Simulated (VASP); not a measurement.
# Hf3MoSeS (an interface model) in VASP: single point with PBEsol+D4

Aim: the single point of Hf3MoSeS (an interface model) with PBEsol+D4.

All numbers are computed with VASP 6.6.1; they aren't measurements. Logs are shortened: lines on timing, memory, paths and dates and some standing lists are left out, and cuts for length are marked.

## (1) The cell of the first run

The cell holds layers of an interface, 6 atoms: a = 3.185 Å, b = 3.185 Å, c = 25.075 Å, α = 90.00°, β = 90.00°, γ = 120.00°.

## (2) Single point, PBEsol+D4

Input file INCAR:

```
PREC = Accurate ; ENCUT = 400
EDIFF = 1E-6 ; ISMEAR = 1
SIGMA = 0.1 ; LREAL = F
LASPH = T ; NELM = 120
ALGO = Normal ; ISIF = 2
LWAVE = F ; LCHARG = T
LDIPOL = T ; IDIPOL = 3
DIPOL = 0.5 0.5 0.507 ; GGA = PS
IVDW = 13 ; LELF = T
LVHAR = T ; LVACPOTAV = T
NBANDS = 37 ; GGA_COMPAT = F
NELMDL = -8
```

Input file KPOINTS:

```
Automatic mesh
0
Gamma
  8 8 1
```

Input file POSCAR:

```
Hf3MoSeS
1.0
    3.1854210977      0.0000000000      0.0000000000
   -1.5927105489      2.7586555924      0.0000000000
    0.0000000000      0.0000000000     25.0752403943
Hf S Mo Se
3 1 1 1
Direct
    0.6666666667      0.3333333333      0.2791598362
    0.3333333333      0.6666666667      0.3731656727
    0.6666666667      0.3333333333      0.4719233561
    0.6666666667      0.3333333333      0.5756336760
    0.0000000000      1.0000000000      0.6382427983
    0.6666666667      0.3333333333      0.7060582013
```

Potentials or basis: VASP PAW PBE potentials, release 64 (Hf_pv, S, Mo_sv, Se).

On the command line:

```
cat potpaw_PBE.64/Hf_pv/POTCAR potpaw_PBE.64/S/POTCAR potpaw_PBE.64/Mo_sv/POTCAR potpaw_PBE.64/Se/POTCAR > POTCAR
mpirun -np 1 vasp_std > vasp.out
```

OUTCAR:

```text
PREC = Accurate
   ENCUT = 400
   EDIFF = 1E-6
   ISMEAR = 1
   LREAL = F
   LASPH = T
   NELM = 120
   ISIF = 2
   GGA = PS
   IVDW = 13
   NELMDL = -8

 ion  position               nearest neighbor table
   1  0.667  0.333  0.279-   2 2.99   2 2.99   2 2.99
   2  0.333  0.667  0.373-   1 2.99   1 2.99   1 2.99   3 3.08   3 3.08   3 3.08
   3  0.667  0.333  0.472-   4 2.60   2 3.08   2 3.08   2 3.08
   4  0.667  0.333  0.576-   5 2.42   5 2.42   5 2.42   3 2.60
   5  0.000  0.000  0.638-   4 2.42   4 2.42   4 2.42   6 2.50   6 2.50   6 2.50
   6  0.667  0.333  0.706-   5 2.50   5 2.50   5 2.50

  LATTYP: Found a hexagonal cell.
 ALAT       =     3.1854210977
 C/A-ratio  =     7.8718761587

  Lattice vectors:

 A1 = (   3.1854210977,   0.0000000000,   0.0000000000)
 A2 = (  -1.5927105489,   2.7586555924,   0.0000000000)
 A3 = (   0.0000000000,   0.0000000000,  25.0752403943)

Analysis of symmetry for initial positions (statically):
=====================================================================
 Subroutine PRICEL returns:
 Original cell was already a primitive cell.

 Routine SETGRP: Setting up the symmetry group for a
 hexagonal supercell.

 Subroutine GETGRP returns: Found  6 space group operations
 (whereof  6 operations were pure point group operations)
 out of a pool of 24 trial point group operations.

The static configuration has the point symmetry C_3v.

Analysis of symmetry for dynamics (positions and initial velocities):
=====================================================================
 Subroutine PRICEL returns:
 Original cell was already a primitive cell.

 Routine SETGRP: Setting up the symmetry group for a
 hexagonal supercell.

 Subroutine GETGRP returns: Found  6 space group operations
 (whereof  6 operations were pure point group operations)
 out of a pool of 24 trial point group operations.

The dynamic configuration has the point symmetry C_3v.

 Subroutine INISYM returns: Found  6 space group operations
 (whereof  6 operations are pure point group operations),
 and found     1 'primitive' translations

----------------------------------------------------------------------------------------

                                     Primitive cell

  volume of cell :     220.3482

  direct lattice vectors                    reciprocal lattice vectors
     3.185421098  0.000000000  0.000000000     0.313930237  0.181247707  0.000000000
    -1.592710549  2.758655592  0.000000000     0.000000000  0.362495414  0.000000000
     0.000000000  0.000000000 25.075240394     0.000000000  0.000000000  0.039879977

  length of vectors
     3.185421098  3.185421098 25.075240394     0.362495414  0.362495414  0.039879977

  position of ions in fractional coordinates (direct lattice)
     0.666666667  0.333333333  0.279159836
     0.333333333  0.666666667  0.373165673
     0.666666667  0.333333333  0.471923356
     0.666666667  0.333333333  0.575633676
     0.000000000  0.000000000  0.638242798
     0.666666667  0.333333333  0.706058201

  ion indices of the primitive-cell ions
   primitive index   ion index
                 1           1
                 2           2
                 3           3
                 4           4
                 5           5
                 6           6

----------------------------------------------------------------------------------------

 KPOINTS: Automatic mesh

Automatic generation of k-mesh.
 Grid dimensions read from file:
 generate k-points for:    8    8    1

 Generating k-lattice:

  Cartesian coordinates                     Fractional coordinates (reciprocal lattice)
     0.039241280  0.022655963  0.000000000     0.125000000  0.000000000  0.000000000
     0.000000000  0.045311927  0.000000000     0.000000000  0.125000000  0.000000000
     0.000000000  0.000000000  0.039879977     0.000000000  0.000000000  1.000000000

  Length of vectors
     0.045311927  0.045311927  0.039879977

  Shift w.r.t. Gamma in fractional coordinates (k-lattice)
     0.000000000  0.000000000  0.000000000

 Subroutine IBZKPT returns following result:
 ===========================================

 Found     10 irreducible k-points:

 Following reciprocal coordinates:
            Coordinates               Weight
  0.000000  0.000000  0.000000      1.000000
  0.125000 -0.000000  0.000000      6.000000
  0.250000 -0.000000  0.000000      6.000000
  0.375000 -0.000000  0.000000      6.000000
  0.500000 -0.000000  0.000000      3.000000
  0.125000  0.125000  0.000000      6.000000
  0.250000  0.125000  0.000000     12.000000
  0.375000  0.125000  0.000000     12.000000
  0.250000  0.250000  0.000000      6.000000
  0.375000  0.250000  0.000000      6.000000
   k-points           NKPTS =     10   k-points in BZ     NKDIM =     10   number of bands    NBANDS=     37
   number of dos      NEDOS =    301   number of ions     NIONS =      6
   total plane-waves  NPLWV =  96768
   dimension x,y,z NGX =    24 NGY =   24 NGZ =  168
   dimension x,y,z NGXF=    48 NGYF=   48 NGZF=  336
   ions per type =               3   1   1   1
   NGX,Y,Z   is equivalent  to a cutoff of  12.53, 12.53, 11.14 a.u.
   NGXF,Y,Z  is equivalent  to a cutoff of  25.05, 25.05, 22.28 a.u.
 SYSTEM =  unknown system
   PREC   = accura    normal or accurate (medium, high low for compatibility)
   ISTART =      0    job   : 0-new  1-cont  2-samecut
   ICHARG =      2    charge: 1-file 2-atom 10-const
   ISPIN  =      1    spin polarized calculation?
   LNONCOLLINEAR =      F non collinear calculations
   LSORBIT =      F    spin-orbit coupling
   LASPH  =      T    aspherical Exc in radial PAW
   ENCUT  =  400.0 eV  29.40 Ry    5.42 a.u.   5.19  5.19 40.89*2*pi/ulx,y,z
   NELM   =    120;   NELMIN=  2; NELMDL= -8     # of ELM steps
   EDIFF  = 0.1E-05   stopping-criterion for ELM
   LREAL  =      F    real-space projection
   EDIFFG = 0.1E-04   stopping-criterion for IOM
   NSW    =      0    number of steps for IOM
   IBRION =     -1    ionic relax: 0-MD 1-quasi-New 2-CG
   NFREE  =      0    steps in history (QN), initial steepest desc. (CG)
   ISIF   =      2    stress and relaxation
   ISYM   =      2    0-nonsym 1-usesym 2-fastsym
   POTIM  = 0.5000    time-step for ionic-motion
   TEBEG  =    0.0;   TEEND  =   0.0 temperature during run
   PSTRESS=    0.0 pullay stress
   NELECT =      56.0000    total number of electrons
   NUPDOWN=      -1.0000    fix difference up-down
   EMIN   =  10.00;   EMAX   =-10.00  energy-range for DOS
   EFERMI =   0.00;   METHOD = LEGACY
   ISMEAR =     1;   SIGMA  =   0.10  broadening in eV -4-tet -1-fermi 0-gaus
   EFERMI_NEDOS =   21; number of points for ismear=-14 and -15
   IALGO  =     38    algorithm
   IMIX   =      4    mixing-type and parameters
     AMIX     =   0.40;   BMIX     =  1.00
     AMIX_MAG =   1.60;   BMIX_MAG =  1.00
  volume/ion in A,a.u.               =      36.72       247.83
  Fermi-wavevector in a.u.,A,eV,Ry     =   1.036974  1.959596 14.630538  1.075314
  Thomas-Fermi vector in A             =   2.171390
   LORBIT       =      0    0 simple, 1 ext, 2 COOP (PROOUT), +10 PAW based schemes
   GGA     = PS    functional components
   LHFCALC =     F    Hartree Fock is set to
   AEXX    =    0.0000 exact exchange contribution
   IVDW    =    13    specifies the selected vdW correction
   LEPSILON=     F    determine dielectric tensor
   LRPA    =     F    only Hartree local field effects (RPA)
 non-spin polarized calculation
 Methfessel and Paxton  Order N= 1 SIGMA  =   0.10
  energy-cutoff  :      400.00
  volume of cell :      220.35
 maximum number of plane-waves:      4029
 NGX is ok and might be reduce to    24
   NGX = 11   NGY = 11   NGZ = 81

 dipolmoment           0.000000      0.000000      0.004029 electrons x Angstroem

 number of electron      56.0000011 magnetization

 dipolmoment           0.000000      0.000000     -0.019469 electrons x Angstroem

 Free energy of the ion-electron system (eV)
  ---------------------------------------------------
  ext. energy  EPLUGINS =         0.00000000
  ---------------------------------------------------
  free energy    TOTEN  =       -52.65362244 eV

  energy without entropy =      -52.65107404  energy(sigma->0) =      -52.65277298

 E-fermi :   1.5705     XC(G=0):  -6.7737

 val. band max:        1.5662715005   @ k =   0.0000   0.0000   0.0000
 cond. band min:       1.5803952562   @ k =   0.2500  -0.0000   0.0000
 fundamental gap:      0.0141237557
 Fermi energy:         1.5704716003

 k-point     1 :       0.0000    0.0000    0.0000
  band No.  band energies     occupation
      1     -60.2730      2.00000
      2     -34.4935      2.00000
      3     -34.2536      2.00000
      4     -34.2536      2.00000
      5     -29.3118      2.00000
      6     -29.0948      2.00000
[... 29 lines left out ...]
     36       3.4264     -0.00000
     37       3.6690      0.00000

 k-point     2 :       0.1250   -0.0000    0.0000
  band No.  band energies     occupation
      1     -60.2675      2.00000
      2     -34.4820      2.00000
      3     -34.3097      2.00000
      4     -34.2662      2.00000
      5     -29.2835      2.00000
      6     -29.0917      2.00000
[... 29 lines left out ...]
     36       3.5378     -0.00000
     37       3.6755      0.00000

 k-point     3 :       0.2500   -0.0000    0.0000
  band No.  band energies     occupation
      1     -60.2541      2.00000
      2     -34.4543      2.00000
      3     -34.4434      2.00000
      4     -34.2970      2.00000
      5     -29.2214      2.00000
      6     -29.0971      2.00000
[... 29 lines left out ...]
     36       3.8780      0.00000
     37       4.2494      0.00000

 k-point     4 :       0.3750   -0.0000    0.0000
  band No.  band energies     occupation
      1     -60.2407      2.00000
      2     -34.5743      2.00000
      3     -34.4264      2.00000
      4     -34.3277      2.00000
      5     -29.2524      2.00000
      6     -29.1747      2.00000
[... 29 lines left out ...]
     36       4.0371      0.00000
     37       4.8341      0.00000

 k-point     5 :       0.5000   -0.0000    0.0000
  band No.  band energies     occupation
      1     -60.2351      2.00000
      2     -34.6275      2.00000
      3     -34.4149      2.00000
      4     -34.3403      2.00000
      5     -29.3244      2.00000
      6     -29.2167      2.00000
[... 29 lines left out ...]
     36       4.2563      0.00000
     37       4.9224      0.00000

 k-point     6 :       0.1250    0.1250    0.0000
  band No.  band energies     occupation
      1     -60.2580      2.00000
      2     -34.4624      2.00000
      3     -34.3984      2.00000
      4     -34.2943      2.00000
      5     -29.2371      2.00000
      6     -29.0907      2.00000
[... 29 lines left out ...]
     36       3.7664      0.00000
     37       3.9405      0.00000

 k-point     7 :       0.2500    0.1250    0.0000
  band No.  band energies     occupation
      1     -60.2446      2.00000
      2     -34.5169      2.00000
      3     -34.4346      2.00000
      4     -34.3386      2.00000
      5     -29.2009      2.00000
      6     -29.1320      2.00000
[... 29 lines left out ...]
     36       4.0050      0.00000
     37       4.3829      0.00000

 k-point     8 :       0.3750    0.1250    0.0000
  band No.  band energies     occupation
      1     -60.2351      2.00000
      2     -34.5987      2.00000
      3     -34.4149      2.00000
      4     -34.3704      2.00000
      5     -29.2794      2.00000
      6     -29.1825      2.00000
[... 29 lines left out ...]
     36       4.3320      0.00000
     37       4.5485      0.00000

 k-point     9 :       0.2500    0.2500    0.0000
  band No.  band energies     occupation
      1     -60.2351      2.00000
      2     -34.5588      2.00000
      3     -34.4149      2.00000
      4     -34.4114      2.00000
      5     -29.2185      2.00000
      6     -29.1443      2.00000
[... 29 lines left out ...]
     36       3.8354      0.00000
     37       4.6587      0.00000

 k-point    10 :       0.3750    0.2500    0.0000
  band No.  band energies     occupation
      1     -60.2312      2.00000
      2     -34.5629      2.00000
      3     -34.4546      2.00000
      4     -34.4067      2.00000
      5     -29.2171      2.00000
      6     -29.1481      2.00000
[... 29 lines left out ...]
     36       4.2673      0.00000
     37       4.8398      0.00000

------------------------ aborting loop because EDIFF is reached ----------------------------------------

  DFT-D4 for vdW energy calculation

  Edisp (eV):   -0.97581

  FORCE on cell =-STRESS in cart. coord.  units (eV):
  Direction    XX          YY          ZZ          XY          YZ          ZX
  --------------------------------------------------------------------------------------
  -------------------------------------------------------------------------------------
  Total      -3.26389    -3.26389    -0.23200     0.00000     0.00000     0.00000
  in kB     -23.73211   -23.73211    -1.68687     0.00000     0.00000     0.00000
  external pressure =      -16.38 kB  Pullay stress =        0.00 kB

 VOLUME and BASIS-vectors are now :
 -----------------------------------------------------------------------------
  energy-cutoff  :      400.00
  volume of cell :      220.35
      direct lattice vectors                 reciprocal lattice vectors
     3.185421098  0.000000000  0.000000000     0.313930237  0.181247707  0.000000000
    -1.592710549  2.758655592  0.000000000     0.000000000  0.362495414  0.000000000
     0.000000000  0.000000000 25.075240394     0.000000000  0.000000000  0.039879977

 POSITION                                       TOTAL-FORCE (eV/Angst)
 -----------------------------------------------------------------------------------
      1.59271      0.91955      7.00000         0.000000     -0.000000      0.040978
     -0.00000      1.83910      9.35722         0.000000     -0.000000     -0.011983
      1.59271      0.91955     11.83359         0.000000      0.000000     -0.020310
      1.59271      0.91955     14.43415        -0.000000     -0.000000     -0.029234
      0.00000      0.00000     16.00409         0.000000     -0.000000     -0.030676
      1.59271      0.91955     17.70458         0.000000     -0.000000      0.051225
 -----------------------------------------------------------------------------------
    total drift:                               -0.000000      0.000000     -0.000399

  FREE ENERGIE OF THE ION-ELECTRON SYSTEM (eV)
  ---------------------------------------------------
  free  energy   TOTEN  =       -53.6294318202 eV

  energy  without entropy=      -53.6268834222  energy(sigma->0) =      -53.62858235

 vacuum level on the upper side and lower side of the slab         5.680         6.080
```

It took 7.6 min on 1 thread of Intel Xeon (Emerald Rapids), shared host; peak memory 0.34 GiB.

What came out:

- Free energy: -53.6294 eV
- Largest force: 0.051 eV/Å
- Band gap on the k mesh: zero (bands 28 and 29 overlap by 1.36 eV)
- Dispersion energy per atom: -0.163 eV

Forces on the atoms (eV/Å):
```
Hf   0.000  0.000  0.041
Hf   0.000  0.000 -0.012
Hf   0.000  0.000 -0.020
S    0.000  0.000 -0.029
Mo   0.000  0.000 -0.031
Se   0.000  0.000  0.051
```

Caveat: the PAW data sets were made with another functional, which shifts forces and pressure a little; spin-orbit coupling is left out, which moves the levels of the heavy elements.
